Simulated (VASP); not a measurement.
# Rb in VASP: single point with PBE

Aim: the single point of Rb with PBE.

All numbers are computed with VASP 6.6.1; they aren't measurements. Logs are shortened: lines on timing, memory, paths and dates and some standing lists are left out, and cuts for length are marked.

**1. The cell of the first run**

The cell holds a sublattice, 2 atoms: a = 7.651 Å, b = 7.651 Å, c = 7.651 Å, α = 60.00°, β = 60.00°, γ = 60.00°.

**2. Single point, PBE**

INCAR

```
SYSTEM = Rb
  ALGO = Normal
  EDIFF = 1E-6
  ENCUT = 400
  GGA = PE
  GGA_COMPAT = .FALSE.
  ISIF = 2
  ISMEAR = 0
  LASPH = .TRUE.
  LCHARG = .FALSE.
  LREAL = .FALSE.
  LWAVE = .FALSE.
  NBANDS = 16
  NELM = 120
  PREC = Accurate
  SIGMA = 0.1
```

KPOINTS

```
k-points
0
G
  4 4 4
  0 0 0
```

POSCAR

```
Rb
1.0
    0.0000000000      5.4101220000      5.4101220000
    5.4101220000      0.0000000000      5.4101220000
    5.4101220000      5.4101220000      0.0000000000
Rb
2
Direct
    0.7500000000      0.7500000000      0.7500000000
    0.2500000000      0.2500000000      0.2500000000
```

Potentials or basis: VASP PAW PBE potentials, release 64 (Rb_sv).

Launch:

```
$ cat potpaw_PBE.64/Rb_sv/POTCAR > POTCAR
$ mpirun -np 1 vasp_std > vasp.out
```

OUTCAR:

```text
SYSTEM = Rb
   EDIFF = 1E-6
   ENCUT = 400
   GGA = PE
   ISIF = 2
   ISMEAR = 0
   LASPH = .TRUE.
   LREAL = .FALSE.
   NELM = 120
   PREC = Accurate

 ion  position               nearest neighbor table
   1  0.750  0.750  0.750-   2 5.41   2 5.41   2 5.41   2 5.41   2 5.41   2 5.41
   2  0.250  0.250  0.250-   1 5.41   1 5.41   1 5.41   1 5.41   1 5.41   1 5.41

  LATTYP: Found a face centered cubic cell.
 ALAT       =    10.8202440000

  Lattice vectors:

 A1 = (   0.0000000000,   5.4101220000,   5.4101220000)
 A2 = (   5.4101220000,   0.0000000000,   5.4101220000)
 A3 = (   5.4101220000,   5.4101220000,   0.0000000000)

Analysis of symmetry for initial positions (statically):
=====================================================================
 Subroutine PRICEL returns following result:

  LATTYP: Found a simple cubic cell.
 ALAT       =     5.4101220000

  Lattice vectors:

 A1 = (  -5.4101220000,   0.0000000000,   0.0000000000)
 A2 = (   0.0000000000,   0.0000000000,   5.4101220000)
 A3 = (   0.0000000000,   5.4101220000,   0.0000000000)

   2 primitive cells build up your supercell.

 Routine SETGRP: Setting up the symmetry group for a
 face centered cubic supercell.

 Subroutine GETGRP returns: Found 48 space group operations
 (whereof 48 operations were pure point group operations)
 out of a pool of 48 trial point group operations.

The static configuration has the point symmetry O_h .

Analysis of symmetry for dynamics (positions and initial velocities):
=====================================================================
 Subroutine PRICEL returns following result:

  LATTYP: Found a simple cubic cell.
 ALAT       =     5.4101220000

  Lattice vectors:

 A1 = (  -5.4101220000,   0.0000000000,   0.0000000000)
 A2 = (   0.0000000000,   0.0000000000,   5.4101220000)
 A3 = (   0.0000000000,   5.4101220000,   0.0000000000)

   2 primitive cells build up your supercell.

 Routine SETGRP: Setting up the symmetry group for a
 face centered cubic supercell.

 Subroutine GETGRP returns: Found 48 space group operations
 (whereof 48 operations were pure point group operations)
 out of a pool of 48 trial point group operations.

The dynamic configuration has the point symmetry O_h .

 Subroutine INISYM returns: Found 48 space group operations
 (whereof 48 operations are pure point group operations),
 and found     2 'primitive' translations

----------------------------------------------------------------------------------------

                                     Primitive cell

  volume of cell :     158.3511

  direct lattice vectors                    reciprocal lattice vectors
    -5.410122000  0.000000000  0.000000000    -0.184838715  0.000000000  0.000000000
     0.000000000  0.000000000  5.410122000     0.000000000  0.000000000  0.184838715
     0.000000000  5.410122000  0.000000000     0.000000000  0.184838715  0.000000000

  length of vectors
     5.410122000  5.410122000  5.410122000     0.184838715  0.184838715  0.184838715

  position of ions in fractional coordinates (direct lattice)
     0.500000000  0.500000000  0.500000000

  ion indices of the primitive-cell ions
   primitive index   ion index
                 1           1

----------------------------------------------------------------------------------------

 KPOINTS: k-points

Automatic generation of k-mesh.
 Grid dimensions read from file:
 generate k-points for:    4    4    4

 Generating k-lattice:

  Cartesian coordinates                     Fractional coordinates (reciprocal lattice)
    -0.023104839  0.023104839  0.023104839     0.250000000  0.000000000  0.000000000
     0.023104839 -0.023104839  0.023104839     0.000000000  0.250000000  0.000000000
     0.023104839  0.023104839 -0.023104839     0.000000000  0.000000000  0.250000000

  Length of vectors
     0.040018756  0.040018756  0.040018756

  Shift w.r.t. Gamma in fractional coordinates (k-lattice)
     0.000000000  0.000000000  0.000000000

 Subroutine IBZKPT returns following result:
 ===========================================

 Found      8 irreducible k-points:

 Following reciprocal coordinates:
            Coordinates               Weight
  0.000000  0.000000  0.000000      1.000000
  0.250000  0.000000  0.000000      8.000000
  0.500000  0.000000  0.000000      4.000000
  0.250000  0.250000  0.000000      6.000000
  0.500000  0.250000  0.000000     24.000000
 -0.250000  0.250000  0.000000     12.000000
  0.500000  0.500000  0.000000      3.000000
 -0.250000  0.500000  0.250000      6.000000
   k-points           NKPTS =      8   k-points in BZ     NKDIM =      8   number of bands    NBANDS=     16
   number of dos      NEDOS =    301   number of ions     NIONS =      2
   total plane-waves  NPLWV = 125000
   dimension x,y,z NGX =    50 NGY =   50 NGZ =   50
   dimension x,y,z NGXF=   100 NGYF=  100 NGZF=  100
   ions per type =               2
   NGX,Y,Z   is equivalent  to a cutoff of  10.86, 10.86, 10.86 a.u.
   NGXF,Y,Z  is equivalent  to a cutoff of  21.73, 21.73, 21.73 a.u.
 SYSTEM =  Rb
   PREC   = accura    normal or accurate (medium, high low for compatibility)
   ISTART =      0    job   : 0-new  1-cont  2-samecut
   ICHARG =      2    charge: 1-file 2-atom 10-const
   ISPIN  =      1    spin polarized calculation?
   LNONCOLLINEAR =      F non collinear calculations
   LSORBIT =      F    spin-orbit coupling
   LASPH  =      T    aspherical Exc in radial PAW
   ENCUT  =  400.0 eV  29.40 Ry    5.42 a.u.  12.48 12.48 12.48*2*pi/ulx,y,z
   NELM   =    120;   NELMIN=  2; NELMDL= -5     # of ELM steps
   EDIFF  = 0.1E-05   stopping-criterion for ELM
   LREAL  =      F    real-space projection
   EDIFFG = 0.1E-04   stopping-criterion for IOM
   NSW    =      0    number of steps for IOM
   IBRION =     -1    ionic relax: 0-MD 1-quasi-New 2-CG
   NFREE  =      0    steps in history (QN), initial steepest desc. (CG)
   ISIF   =      2    stress and relaxation
   ISYM   =      2    0-nonsym 1-usesym 2-fastsym
   POTIM  = 0.5000    time-step for ionic-motion
   TEBEG  =    0.0;   TEEND  =   0.0 temperature during run
   PSTRESS=    0.0 pullay stress
   NELECT =      18.0000    total number of electrons
   NUPDOWN=      -1.0000    fix difference up-down
   EMIN   =  10.00;   EMAX   =-10.00  energy-range for DOS
   EFERMI =   0.00;   METHOD = LEGACY
   ISMEAR =     0;   SIGMA  =   0.10  broadening in eV -4-tet -1-fermi 0-gaus
   EFERMI_NEDOS =   21; number of points for ismear=-14 and -15
   IALGO  =     38    algorithm
   IMIX   =      4    mixing-type and parameters
     AMIX     =   0.40;   BMIX     =  1.00
     AMIX_MAG =   1.60;   BMIX_MAG =  1.00
  volume/ion in A,a.u.               =     158.35      1068.61
  Fermi-wavevector in a.u.,A,eV,Ry     =   0.629432  1.189453  5.390414  0.396184
  Thomas-Fermi vector in A             =   1.691719
   LORBIT       =      0    0 simple, 1 ext, 2 COOP (PROOUT), +10 PAW based schemes
   GGA     = PE    functional components
   LHFCALC =     F    Hartree Fock is set to
   AEXX    =    0.0000 exact exchange contribution
   IVDW    =     0    specifies the selected vdW correction
   LEPSILON=     F    determine dielectric tensor
   LRPA    =     F    only Hartree local field effects (RPA)
 non-spin polarized calculation
 Gauss-broadening in eV      SIGMA  =   0.10
  energy-cutoff  :      400.00
  volume of cell :      316.70
 maximum number of plane-waves:      5780
 NGX is ok and might be reduce to    50
   NGX = 25   NGY = 25   NGZ = 25

 number of electron      18.0000001 magnetization

 Free energy of the ion-electron system (eV)
  ---------------------------------------------------
  ext. energy  EPLUGINS =         0.00000000
  ---------------------------------------------------
  free energy    TOTEN  =        -1.49519416 eV

  energy without entropy =       -1.48776191  energy(sigma->0) =       -1.49147804

 E-fermi :  -0.7775     XC(G=0):  -4.2724

 val. band max:       -1.0986762408   @ k =   0.5000   0.5000   0.0000
 cond. band min:      -0.7038737202   @ k =  -0.2500   0.5000   0.2500
 fundamental gap:      0.3948025206
 Fermi energy:        -0.7774572196

 k-point     1 :       0.0000    0.0000    0.0000
  band No.  band energies     occupation
      1     -30.2258      2.00000
      2     -30.2246      2.00000
      3     -14.3027      2.00000
      4     -14.3027      2.00000
      5     -14.3027      2.00000
      6     -14.2848      2.00000
      7     -14.2848      2.00000
      8     -14.2848      2.00000
      9      -2.2449      2.00000
     10       0.9495      0.00000
     11       0.9495      0.00000
     12       0.9495      0.00000
     13       1.3119      0.00000
     14       1.3119      0.00000
     15       1.7766      0.00000
     16       1.7766      0.00000

 k-point     2 :       0.2500    0.0000    0.0000
  band No.  band energies     occupation
      1     -30.2256      2.00000
      2     -30.2247      2.00000
      3     -14.3003      2.00000
      4     -14.3001      2.00000
      5     -14.3001      2.00000
      6     -14.2877      2.00000
      7     -14.2875      2.00000
      8     -14.2875      2.00000
      9      -1.9712      2.00000
     10       0.0248      0.00000
     11       0.9761      0.00000
     12       0.9761      0.00000
     13       1.1960      0.00000
     14       1.1960      0.00000
     15       1.3138      0.00000
     16       1.9450      0.00000

 k-point     3 :       0.5000    0.0000    0.0000
  band No.  band energies     occupation
      1     -30.2252      2.00000
      2     -30.2252      2.00000
      3     -14.2943      2.00000
      4     -14.2943      2.00000
      5     -14.2939      2.00000
      6     -14.2939      2.00000
      7     -14.2939      2.00000
      8     -14.2939      2.00000
      9      -1.1777      2.00000
     10      -1.1777      2.00000
     11       1.0454      0.00000
     12       1.0454      0.00000
     13       1.0454      0.00000
     14       1.0454      0.00000
     15       1.4442      0.00000
     16       1.4442      0.00000

 k-point     4 :       0.2500    0.2500    0.0000
  band No.  band energies     occupation
      1     -30.2256      2.00000
      2     -30.2248      2.00000
      3     -14.3037      2.00000
      4     -14.3037      2.00000
      5     -14.2960      2.00000
      6     -14.2921      2.00000
      7     -14.2840      2.00000
      8     -14.2840      2.00000
      9      -1.8865      2.00000
     10       0.4980      0.00000
     11       0.6025      0.00000
     12       0.6790      0.00000
     13       0.7125      0.00000
     14       0.7125      0.00000
     15       1.4921      0.00000
     16       2.3242      0.00000

 k-point     5 :       0.5000    0.2500    0.0000
  band No.  band energies     occupation
      1     -30.2253      2.00000
      2     -30.2250      2.00000
      3     -14.3032      2.00000
      4     -14.3017      2.00000
      5     -14.3016      2.00000
      6     -14.2864      2.00000
      7     -14.2862      2.00000
      8     -14.2850      2.00000
      9      -1.2877      2.00000
     10      -0.6090      0.01719
     11       0.0451      0.00000
     12       0.4847      0.00000
     13       0.6844      0.00000
     14       1.5529      0.00000
     15       1.5554      0.00000
     16       2.3148      0.00000

 k-point     6 :      -0.2500    0.2500    0.0000
  band No.  band energies     occupation
      1     -30.2254      2.00000
      2     -30.2250      2.00000
      3     -14.3048      2.00000
      4     -14.2951      2.00000
      5     -14.2948      2.00000
      6     -14.2931      2.00000
      7     -14.2929      2.00000
      8     -14.2831      2.00000
      9      -1.5299      2.00000
     10      -0.3117      0.00000
     11      -0.0959      0.00000
     12       0.8550      0.00000
     13       0.8752      0.00000
     14       1.5072      0.00000
     15       1.7075      0.00000
     16       2.1465      0.00000

 k-point     7 :       0.5000    0.5000    0.0000
  band No.  band energies     occupation
      1     -30.2254      2.00000
      2     -30.2250      2.00000
      3     -14.3070      2.00000
      4     -14.3048      2.00000
      5     -14.3048      2.00000
      6     -14.2831      2.00000
      7     -14.2831      2.00000
      8     -14.2814      2.00000
      9      -1.0987      1.99999
     10      -0.5717      0.00362
     11       0.1711      0.00000
     12       0.2345      0.00000
     13       0.5695      0.00000
     14       0.5695      0.00000
     15       1.7292      0.00000
     16       2.5865      0.00000

 k-point     8 :      -0.2500    0.5000    0.2500
  band No.  band energies     occupation
      1     -30.2252      2.00000
      2     -30.2252      2.00000
      3     -14.3059      2.00000
      4     -14.3059      2.00000
      5     -14.2940      2.00000
      6     -14.2940      2.00000
      7     -14.2822      2.00000
      8     -14.2822      2.00000
      9      -0.7039      0.29805
     10      -0.7039      0.29805
     11      -0.3345      0.00000
     12      -0.3345      0.00000
     13       1.5180      0.00000
     14       1.5180      0.00000
     15       1.5739      0.00000
     16       1.5739      0.00000

------------------------ aborting loop because EDIFF is reached ----------------------------------------

  FORCE on cell =-STRESS in cart. coord.  units (eV):
  Direction    XX          YY          ZZ          XY          YZ          ZX
  --------------------------------------------------------------------------------------
  -------------------------------------------------------------------------------------
  Total       -0.8382167     -0.8382167     -0.8382167      0.0000000      0.0000000     -0.0000000
  in kB       -4.2404866     -4.2404866     -4.2404866      0.0000000      0.0000000     -0.0000000
  external PRESSURE =      -4.2404866 kB  Pullay stress =       0.0000000 kB

 VOLUME and BASIS-vectors are now :
 -----------------------------------------------------------------------------
  energy-cutoff  :      400.00
  volume of cell :      316.70
      direct lattice vectors                 reciprocal lattice vectors
     0.000000000  5.410122000  5.410122000    -0.092419358  0.092419358  0.092419358
     5.410122000  0.000000000  5.410122000     0.092419358 -0.092419358  0.092419358
     5.410122000  5.410122000  0.000000000     0.092419358  0.092419358 -0.092419358

 POSITION                                       TOTAL-FORCE (eV/Angst)
 -----------------------------------------------------------------------------------
      8.11518      8.11518      8.11518         0.000000      0.000000     -0.000000
      2.70506      2.70506      2.70506        -0.000000     -0.000000      0.000000
 -----------------------------------------------------------------------------------
    total drift:                               -0.000000      0.000000     -0.000000

  FREE ENERGIE OF THE ION-ELECTRON SYSTEM (eV)
  ---------------------------------------------------
  free  energy   TOTEN  =        -1.4951941633 eV

  energy  without entropy=       -1.4877619093  energy(sigma->0) =       -1.49147804
```

Wall time 24 s (1 thread of Intel Xeon Platinum 8559C (Emerald Rapids), shared host); peak memory 0.32 GiB.

What came out:

```yaml
Free_energy: -1.4952 eV
Pressure: -0.4 GPa
Band_gap_on_the_k_mesh: zero (bands 9 and 10 overlap by 0.47 eV)
```

Levels at points of the mesh, in eV from the Fermi level:
```
           k point  band 5  band 6  band 7  band 8  band 9  band 10  band 11  band 12  band 13  band 14
(0.00, 0.00, 0.00)  -13.53  -13.51  -13.51  -13.51   -1.47     1.73     1.73     1.73     2.09     2.09
(0.50, 0.00, 0.00)  -13.52  -13.52  -13.52  -13.52   -0.40    -0.40     1.82     1.82     1.82     1.82
(0.50, 0.50, 0.00)  -13.53  -13.51  -13.51  -13.50   -0.32     0.21     0.95     1.01     1.35     1.35
```

The gap in the log of VASP goes by the Fermi energy; the results here count the filled bands.